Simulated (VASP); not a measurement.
# SiB2 (P6_3/mmc) in VASP: a series of runs, part 2 of 2

VASP 6.6.1. The steps go on from the part before.

## 5. Relaxation of cell and atoms, PBE

This run uses another cell than the first one, of 9.70 Å³/atom.

INCAR reads:

```
PREC = Accurate
ENCUT = 600
EDIFF = 1E-6
ISMEAR = 0
SIGMA = 0.2
LREAL = False
LASPH = True
NELM = 80
ALGO = Fast
ISIF = 3
LWAVE = False
LCHARG = False
GGA = PE
IBRION = 2
NSW = 36
EDIFFG = -0.08
```

KPOINTS reads:

```
regular mesh
0
Gamma
  6 6 2
```

POSCAR reads:

```
SiB2
1.0
    2.9700000000      0.0000000000      0.0000000000
   -1.4850000000      2.5720954500      0.0000000000
    0.0000000000      0.0000000000      7.6200000000
Si B
2 4
Direct
    0.3333333300      0.6666666700      0.2500000000
    0.6666666700      0.3333333300      0.7500000000
    0.3333333300      0.6666666700      0.9520000000
    0.6666666700      0.3333333300      0.0480000000
    0.6666666700      0.3333333300      0.4520000000
    0.3333333300      0.6666666700      0.5480000000
```

Started as:

```
$ cat potpaw_PBE.64/Si/POTCAR potpaw_PBE.64/B/POTCAR > POTCAR
$ mpirun -np 1 vasp_std > vasp.out
```

It took 94 s on 1 thread of Oxide Virtual Turin-like, shared host; peak memory 0.15 GiB.

It converged, with:

```yaml
Free_energy: -34.6325 eV
Relaxed_volume: 9.43 Å³/atom
Relaxed_cell: a = 2.971 Å, b = 2.971 Å, c = 7.399 Å, α = 90.00°, β = 90.00°, γ = 120.00°
Space_group_after_relaxing_to_0.1_Å: P6_3/mmc (No. 194)
Energy_gained_by_relaxing: 167.1 meV/atom
Ionic_steps: 12
Pressure_after_relaxing: 0.6 GPa
Largest_force_after_relaxing: 0.021 eV/Å
Band_gap_on_the_k_mesh: zero (bands 10 and 11 overlap by 4.81 eV)
```

Forces on the atoms (eV/Å):
```
Si   0.000  0.000  0.000
Si   0.000  0.000  0.000
B    0.000  0.000  0.021
B    0.000  0.000 -0.021
B    0.000  0.000  0.021
B    0.000  0.000 -0.021
```

Stress tensor (GPa, compression positive):
```
0.68 0.00 0.00
0.00 0.68 0.00
0.00 0.00 0.55
```

Step by step:
```
step  energy change (eV)  largest force (eV/Å)  pressure (GPa)  volume (Å³)
   1              0.0000                1.9968          -11.47        58.21
   2             -0.7842                0.3089           11.06        52.45
   3             -0.8072                0.6914            6.92        53.19
   4             -0.8073                0.6429            7.45        53.09
   5             -0.9300                0.0781            2.37        55.46
   6             -0.9327                0.0133            1.63        55.90
   7             -0.9733                0.2924           -2.69        57.20
   8             -0.9735                0.3252           -3.09        57.34
   9             -0.9970                0.1718           -0.23        56.68
  10             -0.9973                0.1882           -0.51        56.75
  11             -1.0016                0.0583            1.18        56.46
  12             -1.0027                0.0214            0.64        56.55
```

Final structure:
```cif
data_structure
_symmetry_space_group_name_H-M 'P 1'
_symmetry_Int_Tables_number 1
_cell_length_a 2.9707
_cell_length_b 2.9707
_cell_length_c 7.3994
_cell_angle_alpha 90.000
_cell_angle_beta 90.000
_cell_angle_gamma 120.000
_cell_volume 56.55
loop_
_atom_site_label
_atom_site_type_symbol
_atom_site_fract_x
_atom_site_fract_y
_atom_site_fract_z
_atom_site_occupancy
Si1 Si 0.33333 0.66667 0.25000 1
Si2 Si 0.66667 0.33333 0.75000 1
B1 B 0.33333 0.66667 0.97550 1
B2 B 0.66667 0.33333 0.02450 1
B3 B 0.66667 0.33333 0.47550 1
B4 B 0.33333 0.66667 0.52450 1
```

Levels at points of the mesh, in eV from the Fermi level:
```
           k point  band 6  band 7  band 8  band 9  band 10  band 11  band 12  band 13  band 14
(0.00, 0.00, 0.00)   -0.57   -0.57   -0.03   -0.03     3.49     5.53     5.53     6.44     6.44
(0.50, 0.00, 0.00)   -6.25   -3.33   -3.16   -2.60    -0.31    -0.27    -0.10     2.80     2.84
(0.00, 0.00, 0.50)   -0.69   -0.32   -0.32   -0.32    -0.32     6.08     6.08     6.08     6.08
(0.50, 0.00, 0.50)   -6.09   -3.81   -3.81   -3.01    -3.01     2.19     2.19     4.04     4.04
```

Caveat: the k points lie up to 0.42 Å⁻¹ apart in the final cell, too coarse for converged energies and pressures of a metal.

## 6. Single point, PBE

INCAR reads:

```
ALGO = Normal ; EDIFF = 1E-6
ENCUT = 520 ; GGA = PE
ISIF = 2 ; ISMEAR = 0
LASPH = T ; LCHARG = F
LREAL = F ; LWAVE = F
NBANDS = 19 ; NELM = 80
PREC = Accurate ; SIGMA = 0.1
```

KPOINTS reads:

```
k-points
0
Gamma
  12 12 4
```

POSCAR reads:

```
SiB2
1.0
    2.9831853697      0.0000000000      0.0000000000
   -1.4915926848      2.5835143143      0.0000000000
    0.0000000000      0.0000000000      7.2720058080
Si B
2 4
Direct
    0.3333333333      0.6666666667      0.2500000000
    0.6666666667      0.3333333333      0.7500000000
    0.3333333333      0.6666666667      0.9740410417
    0.6666666667      0.3333333333      0.0259589583
    0.6666666667      0.3333333333      0.4740410417
    0.3333333333      0.6666666667      0.5259589583
```

Potentials or basis: VASP PAW PBE potentials, release 64 (Si, B).

Started as:

```
$ cat potpaw_PBE.64/Si/POTCAR potpaw_PBE.64/B/POTCAR > POTCAR
$ mpirun -np 1 vasp_std > vasp.out
```

It took 56 s on 1 thread of Oxide Virtual Turin-like, shared host; peak memory 0.16 GiB.

It converged, with:

| Quantity | Value |
| --- | --- |
| Free energy | -34.7191 eV |
| Pressure | 0.0 GPa |
| Band gap on the k mesh | zero (bands 10 and 11 overlap by 6.02 eV) |

Stress tensor (GPa, compression positive):
```
 0.03  0.00  0.00
 0.00  0.03  0.00
 0.00  0.00 -0.11
```

Levels at points of the mesh, in eV from the Fermi level:
```csv
k point,band 6,band 7,band 8,band 9,band 10,band 11,band 12,band 13,band 14,band 15
"(0.00, 0.00, 0.00)",-0.72,-0.72,-0.12,-0.12,3.76,5.32,5.32,6.24,6.24,6.35
"(0.50, 0.00, 0.00)",-6.29,-3.47,-3.08,-2.67,-0.20,-0.06,0.21,2.66,2.68,3.87
"(0.00, 0.00, 0.50)",-0.45,-0.45,-0.45,-0.33,-0.33,5.90,5.90,5.90,5.90,6.61
"(0.50, 0.00, 0.50)",-6.11,-3.71,-3.71,-3.12,-3.12,2.18,2.18,4.21,4.21,4.25
```

## 7. Overview

| task | cell | k mesh | cutoff (eV) | smearing | gap on the mesh (eV) | pressure (GPa) |
| --- | --- | --- | --- | --- | --- | --- |
| single point | a = 2.983, b = 2.983, c = 7.272 Å, angles 90.0, 90.0, 120.0°, 6 atoms, atomic positions A | 12 × 12 × 4 | 520 | gaussian 0.1 eV | none | 0.0 |
| single point | a = 2.975, b = 2.975, c = 7.422 Å, angles 90.0, 90.0, 120.0°, 6 atoms, atomic positions B | 6 × 6 × 2 | 520 | gaussian 0.2 eV | none | 0.0 |
| relaxation of cell and atoms | relaxed from a = 2.970, b = 2.970, c = 7.620 Å, angles 90.0, 90.0, 120.0°, 6 atoms, atomic positions C | 6 × 6 × 2 | 600 | gaussian 0.2 eV | none | 0.6 |

Alike in all rows: level PBE; potentials or basis VASP PAW PBE potentials, release 64 (Si, B); no spin polarisation.

Caveats: some runs use coarse meshes.

Total energies depend on the potentials used, so only differences within one code and one set of settings carry meaning.
